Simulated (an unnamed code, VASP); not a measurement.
Two plane-wave programs on CuO

File INCAR:

```
PREC     = Accurate       # precision mode
ENCUT    = 520            # plane-wave cutoff, eV
EDIFF    = 1E-7           # SCF threshold, eV
ISMEAR   = 0              # smearing method
SIGMA    = 0.15           # smearing width, eV
LREAL    = F              # projectors in reciprocal space
LASPH    = T              # aspherical terms in the spheres
NELM     = 100            # most SCF steps
ALGO     = Normal         # electronic algorithm
ISIF     = 2              # what is computed and relaxed
LWAVE    = F              # write WAVECAR
LCHARG   = F              # write CHGCAR
GGA      = PS             # functional
NBANDS   = 25             # bands
```

KPOINTS

```
regular mesh
0
Gamma
  16 16 10
```

File POSCAR:

```
CuO
1.0
    2.8940162004     -0.0154640929     -0.0039742027
    0.0238068159      2.8939275585     -0.0039499079
    0.0103467350      0.0102357777      5.0923891501
Cu O
2 2
Direct
    0.5000000000      0.0000000000      0.5000000000
    0.0000000000      0.5000000000      0.0000000000
    0.0002557447      0.9997386954      0.2500003708
    0.9997442553      0.0002613046      0.7499996292
```

Input for the unnamed code:

```yaml
crystal:
  lattice:
    - [2.8940161948, -0.0154640911, -0.0039742416]
    - [0.0238068176, 2.8939275684, -0.0039499487]
    - [0.010346665, 0.0102357054, 5.0923891494]
  atoms:
    - { symbol: Cu, position: [0.5, 0.0, 0.5] }
    - { symbol: Cu, position: [0.0, 0.5, 0.0] }
    - { symbol: O, position: [0.0002557345, 0.999738706, 0.2500003705] }
    - { symbol: O, position: [0.9997442655, 0.000261294, 0.7499996295] }
basis:
  ecutwfc: 420
kpoints:
  mp_grid: { grid: [16, 16, 10] }
hamiltonian:
  xc: pbesol
scf:
  occupations: { method: gaussian, width: 0.15 }
output:
  forces: true
  stress: true
  eigenvalues: true
```

Alike in both runs: task single point; functional PBEsol; k mesh 16 × 16 × 10; occupations gaussian, width 0.15 eV; no spin polarisation.

```csv
,VASP,unnamed code
version,VASP 6.6.1,unnamed code
potentials or method,"VASP PAW PBE potentials, release 64 (Cu, O)","scalar-relativistic, plane waves, PAW"
plane-wave cutoff (eV),520,420
valence electrons in the cell,34,50
```

```tsv
	VASP	unnamed code	unnamed code less VASP
gap on the k mesh at the Fermi level (eV)	none	none	-
pressure (GPa)	0.8	0.0	-0.77
traceless stress, the component that is largest in VASP (GPa)	0.30	0.00	-0.301
```

VASP's potentials were made for PBE, not for PBEsol. A gap of «none» marks a metal or a gap that the smearing closes. With one functional, cell and mesh, what is left measures potentials, basis and numerics. VASP's potentials hold 34 valence electrons a cell and the unnamed code's 50, so a difference there can come from the potentials and not from the codes. The unnamed code's warnings: near symmetry operations not taken.

Cost of the runs:

|  | unnamed code | VASP |
| --- | --- | --- |
| wall time | 74 s | not given |
| run on | 2 threads | 1 core |
| processor | Intel Xeon at 2.5 GHz (Skylake/Cascade Lake) | Intel Xeon 6975P-C (Granite Rapids) |
| launch command | `dft run input.yaml --threads 2 --pin off --max-ram 5120MiB --backend cpu --events-out ev --progress --plain --runs-dir out` | `mpirun -np 1 vasp_std > vasp.out` |

Each time is that of a single run on a host shared with other jobs, which can slow it. A run may also have computed things that aren't shown. The unnamed code was a development build. These times show the scale of the cost.
